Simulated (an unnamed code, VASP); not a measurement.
# Two plane-wave programs on Zr3SnSe

```
Zr Sn Se
1.0
     4.21936    0.00000    0.00000
     0.00000    4.21936    0.00000
     0.00000    0.00000    7.19732
Zr Sn Se
3 1 1
Direct
  0.50000 0.50000 0.09261
  0.00000 0.50000 0.45036
  0.50000 0.00000 0.45036
  0.00000 0.00000 0.13916
  0.50000 0.50000 0.70941
```

Change from the starting cell: species swapped into the CeBPt3 type (P4mm, No. 99).

Alike in both runs: functional PBE; k mesh 10 × 10 × 6; occupations gaussian, width 0.1 eV; no spin polarisation.

The unnamed code relaxed the structure, and its values are those at the end. VASP's run is a single point on that final structure, the one shown.

|  | VASP | unnamed code |
| --- | --- | --- |
| version | VASP 6.6.1 | unnamed code |
| potentials or method | VASP PAW PBE potentials, release 64 (Zr_sv, Sn_d, Se) | scalar-relativistic, plane waves, PAW |
| plane-wave cutoff (eV) | 520 | 420 |
| valence electrons in the cell | 56 | 66 |

VASP gave:

| Property | Result |
| --- | --- |
| gap on the k mesh at the Fermi level (eV) | none |
| pressure (GPa) | 0.1 |
| rms of the force components (eV/Å) | 0.004 |

Which values does the unnamed code return?

gap on the k mesh at the Fermi level (eV): none; pressure (GPa): 0.0; rms of the force components (eV/Å): 0.001.

A gap of «none» marks a metal or a gap that the smearing closes. VASP's potentials hold 56 valence electrons a cell and the unnamed code's 66, so a difference there can come from the potentials and not from the codes.

Run times:

|  | unnamed code | VASP |
| --- | --- | --- |
| wall time | 296 s | not given |
| run on | 1 thread | 1 core |
| processor | Intel Xeon at 2.7 GHz | AMD EPYC 9R45 (Zen 5) |
| launch command | `dft run input.yaml --threads 1 --pin off --max-ram 2560MiB --backend cpu --events-out ev --progress --plain --runs-dir out` | `mpirun -np 1 vasp_std > vasp.out` |

Each run was timed once on a shared host, so it is rough. The unnamed code's time covers its whole relaxation, of 6 steps. The unnamed code was a development build. These times show the scale of the cost.
